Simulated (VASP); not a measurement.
# TaGaCoPd (a cell with a defect) in VASP: single point with r2SCAN+U

Aim: the single point of TaGaCoPd (a cell with a defect) with r2SCAN+U.

Everything below comes from runs of VASP 6.6.1. Logs are shortened: lines on timing, memory, paths and dates and some standing lists are left out, and cuts for length are marked.

## 1. The cell of the first run

The cell holds a defect, 4 atoms: a = 4.271 Å, b = 4.291 Å, c = 4.169 Å, α = 62.91°, β = 62.21°, γ = 59.40°.

## 2. Single point, r2SCAN+U, collinear spin, ferromagnetic start

POSCAR reads:

```
TaGaCoPd
1.0
   -0.0510480000      2.9347680000      3.1021660000
    2.9355810000     -0.0774860000      3.1286050000
    2.9345470000      2.9601730000     -0.0764520000
Co Pd Ga Ta
1 1 1 1
Direct
    0.2587310000      0.2515960000      0.2524690000
    0.7524860000      0.7739700000      0.7256260000
    0.9648380000      0.0286170000      0.9949430000
    0.4856800000      0.4875140000      0.5050690000
```

INCAR.step1 reads:

```
PREC = Accurate
ENCUT = 520
ISMEAR = -5
SIGMA = 0.0137
LREAL = False
LASPH = True
NELM = 150
ISPIN = 2
MAGMOM = 3 1 0 0
LMAXMIX = 4
LDAU = True
LDAUTYPE = 2
LDAUL = 2 -1 -1 -1
LDAUU = 4.87 0 0 0
LDAUJ = 0 0 0 0
NBANDS = 34
GGA = PE
ALGO = Normal
EDIFF = 1E-4
LWAVE = True
LCHARG = False
```

INCAR.step2 reads:

```
PREC = Accurate
ENCUT = 520
EDIFF = 1E-6
ISMEAR = -1
SIGMA = 0.0137
LREAL = False
LASPH = True
NELM = 150
ALGO = Normal
ISIF = 2
LWAVE = False
LCHARG = False
ISPIN = 2
MAGMOM = 3 1 0 0
LORBIT = 11
LMAXMIX = 4
LDAU = True
LDAUTYPE = 2
LDAUL = 2 -1 -1 -1
LDAUU = 4.87 0 0 0
LDAUJ = 0 0 0 0
LDAUPRINT = 1
METAGGA = R2SCAN
LMIXTAU = True
NBANDS = 34
ISTART = 1
```

KPOINTS reads:

```
Automatic mesh
0
Gamma
  5 5 5
  0.5 0.5 0.5
```

Potentials or basis: VASP PAW PBE potentials, release 64 (Co, Pd, Ga_d, Ta_pv).

The run is started by

```console
cat potpaw_PBE.64/Co/POTCAR potpaw_PBE.64/Pd/POTCAR potpaw_PBE.64/Ga_d/POTCAR potpaw_PBE.64/Ta_pv/POTCAR > POTCAR
cp INCAR.step1 INCAR
mpirun -np 1 vasp_std > vasp.out
cp INCAR.step2 INCAR
mpirun -np 1 vasp_std > vasp.out
```

OUTCAR:

```text
PREC = Accurate
   ENCUT = 520
   EDIFF = 1E-6
   ISMEAR = -1
   LREAL = False
   LASPH = True
   NELM = 150
   ISIF = 2
   ISPIN = 2
   LORBIT = 11
   METAGGA = R2SCAN
   ISTART = 1

 ion  position               nearest neighbor table
   1  0.259  0.252  0.252-   4 2.45   3 2.48   3 2.64   4 2.64   3 2.66   4 2.71   4 2.71   3 2.75
                             2 2.89   2 2.95   2 2.98   2 3.09   2 3.10   2 3.21
   2  0.752  0.774  0.726-   3 2.52   4 2.53   4 2.57   3 2.59   3 2.65   4 2.66   3 2.76   4 2.78
                             1 2.89   1 2.95   1 2.98   1 3.09   1 3.10   1 3.21
   3  0.965  0.029  0.995-   1 2.48   2 2.52   2 2.59   1 2.64   2 2.65   1 2.66   1 2.75   2 2.76
                             4 2.87   4 2.89   4 3.06   4 3.08   4 3.09   4 3.22
   4  0.486  0.488  0.505-   1 2.45   2 2.53   2 2.57   1 2.64   2 2.66   1 2.71   1 2.71   2 2.78
                             3 2.87   3 2.89   3 3.06   3 3.08   3 3.09   3 3.22

  Warning from LATTYP: Got some problem with cell dimensions!
  Tried to take original basis but could not verify dimensions!
  LATTYP: Found a triclinic cell.
 ALAT       =     4.2419719430
 B/A-ratio  =     1.3959583714
 C/A-ratio  =     1.0409907775
 COS(alpha) =     0.0001542048
 COS(beta)  =     0.4931701348
 COS(gamma) =     0.7102066371

  Lattice vectors:

 A1 = (   2.9866290000,  -3.0122540000,   0.0264390000)
 A2 = (   5.9211760000,  -0.0520810000,  -0.0500130000)
 A3 = (   0.0010340000,  -3.0376590000,   3.2050570000)

Analysis of symmetry for initial positions (statically):
=====================================================================
 Subroutine PRICEL returns:
 Original cell was already a primitive cell.

 Routine SETGRP: Setting up the symmetry group for a
 triclinic supercell.

 Subroutine GETGRP returns: Found  1 space group operations
 (whereof  1 operations were pure point group operations)
 out of a pool of  2 trial point group operations.

The static configuration has the point symmetry C_1 .

Analysis of symmetry for dynamics (positions and initial velocities):
=====================================================================
 Subroutine PRICEL returns:
 Original cell was already a primitive cell.

 Routine SETGRP: Setting up the symmetry group for a
[... 192 lines left out ...]
  o =  0.9064  v = -0.0536  0.7669  0.0440  0.6377  0.0189  0.0000  0.0000  0.0000  0.0000  0.0000      0.0000  0.0000  0.0000  0.0000  0.0000  0.0000  0.0000  0.0000  0.0000  0.0000
  o =  0.9085  v = -0.1888  0.6201 -0.0010 -0.7603 -0.0418  0.0000  0.0000  0.0000  0.0000  0.0000      0.0000  0.0000  0.0000  0.0000  0.0000  0.0000  0.0000  0.0000  0.0000  0.0000
  o =  0.9103  v =  0.9784  0.1631 -0.0633 -0.1092 -0.0134  0.0000  0.0000  0.0000  0.0000  0.0000      0.0000  0.0000  0.0000  0.0000  0.0000  0.0000  0.0000  0.0000  0.0000  0.0000
  o =  0.9683  v = -0.0645  0.0223 -0.9962  0.0377 -0.0395  0.0000  0.0000  0.0000  0.0000  0.0000      0.0000  0.0000  0.0000  0.0000  0.0000  0.0000  0.0000  0.0000  0.0000  0.0000
  o =  0.9723  v =  0.0037  0.0145 -0.0411 -0.0439  0.9981  0.0000  0.0000  0.0000  0.0000  0.0000      0.0000  0.0000  0.0000  0.0000  0.0000  0.0000  0.0000  0.0000  0.0000  0.0000

 number of electron      42.9999995 magnetization       1.9524204

 Free energy of the ion-electron system (eV)
  ---------------------------------------------------
  ext. energy  EPLUGINS =         0.00000000
  ---------------------------------------------------
  free energy    TOTEN  =       -94.30537621 eV

  energy without entropy =      -94.30457916  energy(sigma->0) =      -94.30497768

 E-fermi :   9.8344     XC(G=0): -14.3256

 val. band max:        9.8308566375   @ k =  -0.1000  -0.3000   0.3000
 cond. band min:       9.8382017887   @ k =  -0.1000   0.1000   0.3000
 fundamental gap:      0.0073451512
 Fermi energy:         9.8344409466

 spin component 1

 k-point     1 :       0.1000    0.1000    0.1000
  band No.  band energies     occupation
      1     -26.9236      1.00000
      2     -26.9055      1.00000
      3     -26.8667      1.00000
      4      -6.1039      1.00000
      5      -6.0982      1.00000
      6      -6.0957      1.00000
[... 1721 lines left out ...]
     32      20.0235      0.00000
     33      20.0708      0.00000

 [... further k-points ...]

 [bands above 33 left out]

------------------------ aborting loop because EDIFF is reached ----------------------------------------

  FORCE on cell =-STRESS in cart. coord.  units (eV):
  Direction    XX          YY          ZZ          XY          YZ          ZX
  --------------------------------------------------------------------------------------
  -------------------------------------------------------------------------------------
  Total        5.9683226      5.7029995      4.7956487      0.2542431      1.7533973      1.8233075
  in kB      171.5581666    163.9315082    137.8499029      7.3081634     50.4010325     52.4105879
  external PRESSURE =     157.7798593 kB  Pullay stress =       0.0000000 kB

 VOLUME and BASIS-vectors are now :
 -----------------------------------------------------------------------------
  energy-cutoff  :      520.00
  volume of cell :       55.74
      direct lattice vectors                 reciprocal lattice vectors
    -0.051048000  2.934768000  3.102166000    -0.166049840  0.168744256  0.159984426
     2.935581000 -0.077486000  3.128605000     0.168777401 -0.163255717  0.157223502
     2.934547000  2.960173000 -0.076452000     0.169042702  0.166248637 -0.154495887

 POSITION                                       TOTAL-FORCE (eV/Angst)
 -----------------------------------------------------------------------------------
      1.46625      1.48717      1.57047        -0.395366     -1.072266     -1.013822
      4.36302      4.29638      4.70031         0.063664      0.311848     -1.138245
      2.95446      5.77456      3.00655        -0.468451      0.754587      0.539135
      2.88849      2.88267      2.99329         0.800153      0.005831      1.612932
 -----------------------------------------------------------------------------------
    total drift:                               -0.006013     -0.002453     -0.006531

  FREE ENERGIE OF THE ION-ELECTRON SYSTEM (eV)
  ---------------------------------------------------
  free  energy   TOTEN  =       -94.3053762063 eV

  energy  without entropy=      -94.3045791634  energy(sigma->0) =      -94.30497768

 total charge

# of ion       s       p       d       tot
------------------------------------------
    1        0.498   0.493   7.386   8.377
    2        0.648   0.789   8.549   9.985
    3        0.807   0.923  10.022  11.752
    4        0.353   6.190   2.366   8.909
--------------------------------------------------
tot          2.306   8.394  28.323  39.023

 magnetization (x)

# of ion       s       p       d       tot
------------------------------------------
    1        0.028   0.024   1.915   1.967
    2        0.011  -0.021   0.061   0.051
    3        0.002   0.008  -0.005   0.005
    4       -0.007  -0.009  -0.012  -0.028
--------------------------------------------------
tot          0.034   0.002   1.959   1.995
```

OUTCAR.step1:

```text
PREC = Accurate
   ENCUT = 520
   ISMEAR = -5
   LREAL = False
   LASPH = True
   NELM = 150
[... 1995 lines left out ...]
      4.36302      4.29638      4.70031         0.067870      0.286519     -1.109465
      2.95446      5.77456      3.00655        -0.443737      0.771574      0.586322
      2.88849      2.88267      2.99329         0.730394     -0.049159      1.508632
 -----------------------------------------------------------------------------------
    total drift:                               -0.000039     -0.000367     -0.000760

  FREE ENERGIE OF THE ION-ELECTRON SYSTEM (eV)
  ---------------------------------------------------
  free  energy   TOTEN  =       -24.3948307559 eV

  energy  without entropy=      -24.3948307559  energy(sigma->0) =      -24.39483076
```

OSZICAR.step1:

```text
N       E                     dE             d eps       ncg     rms          rms(c)
DAV:   1     0.358159211151E+03    0.35816E+03   -0.20106E+04  9240   0.191E+03
DAV:   2     0.875489171436E+01   -0.34940E+03   -0.32872E+03  8712   0.438E+02
DAV:   3    -0.237518652074E+02   -0.32507E+02   -0.31271E+02  9842   0.122E+02
DAV:   4    -0.246149729643E+02   -0.86311E+00   -0.85849E+00  9798   0.202E+01
DAV:   5    -0.246406948116E+02   -0.25722E-01   -0.25706E-01 12338   0.326E+00    0.203E+01
DAV:   6    -0.255983285009E+02   -0.95763E+00   -0.13377E+01  9568   0.451E+01    0.157E+01
DAV:   7    -0.242553436885E+02    0.13430E+01   -0.10993E+01  9958   0.473E+01    0.933E+00
DAV:   8    -0.241824051994E+02    0.72938E-01   -0.13093E+00 10766   0.134E+01    0.367E+00
DAV:   9    -0.242629317306E+02   -0.80527E-01   -0.27282E-01 11236   0.359E+00    0.228E+00
DAV:  10    -0.243449866947E+02   -0.82055E-01   -0.20492E-01 11590   0.490E+00    0.101E+00
DAV:  11    -0.243796832508E+02   -0.34697E-01   -0.53446E-02 12010   0.207E+00    0.440E-01
DAV:  12    -0.243931105150E+02   -0.13427E-01   -0.19999E-02 11946   0.119E+00    0.189E-01
DAV:  13    -0.243942476130E+02   -0.11371E-02   -0.24127E-03  9814   0.322E-01    0.743E-02
DAV:  14    -0.243946710222E+02   -0.42341E-03   -0.46519E-04  7352   0.181E-01    0.332E-02
DAV:  15    -0.243947973705E+02   -0.12635E-03   -0.20029E-04  6162   0.867E-02    0.182E-02
DAV:  16    -0.243948307559E+02   -0.33385E-04   -0.52386E-05  4964   0.534E-02
   1 F= -.24394831E+02 E0= -.24394831E+02  d E =0.000000E+00  mag=     1.7457
```

Wall time 16 min (1 thread of Intel Xeon Platinum 8375C at 2.90GHz (Ice Lake), shared host); peak memory 0.37 GiB.

What came out:

```yaml
Free_energy: -94.3054 eV
Pressure: 15.8 GPa
Largest_force: 1.801 eV/Å
Net_moment: 1.95 μB per cell
Site_moments: Co +1.97; Pd +0.05; Ga +0.01; Ta -0.03 μB
Valence_electrons_inside_the_program's_atomic_spheres: Co 8.38; Pd 9.98; Ga 11.75; Ta 8.91
```

Forces in eV/Å, atoms in the order of the input:
```
Co  -0.395 -1.072 -1.014
Pd   0.064  0.312 -1.138
Ga  -0.468  0.755  0.539
Ta   0.800  0.006  1.613
```

Levels at points of the mesh, in eV from the Fermi level:
Spin up:
```csv
k point,band 20,band 21,band 22,band 23,band 24,band 25
"(0.50, 0.50, 0.50)",-4.09,-1.91,-1.38,0.94,1.10,1.22
```
Spin down:
```csv
k point,band 18,band 19,band 20,band 21,band 22,band 23,band 24,band 25
"(0.50, 0.50, 0.50)",-3.50,-2.49,-2.03,1.13,1.17,1.32,2.10,2.29
```

Eigenvalues of the final occupation matrices:
```csv
site,spin,trace,eigenvalues
site 1 d,1,4.67,0.91 0.91 0.91 0.97 0.97
site 1 d,2,2.75,0.07 0.08 0.86 0.86 0.87
```

Caveat: the PAW data sets were made with another functional, which shifts forces and pressure a little; spin-orbit coupling is left out, which moves the levels of the heavy elements; the U is typed as a test and isn't derived for this compound; tetrahedron occupations give inexact forces and stress in metals. The state reached can hang on the start; a lower one may exist.
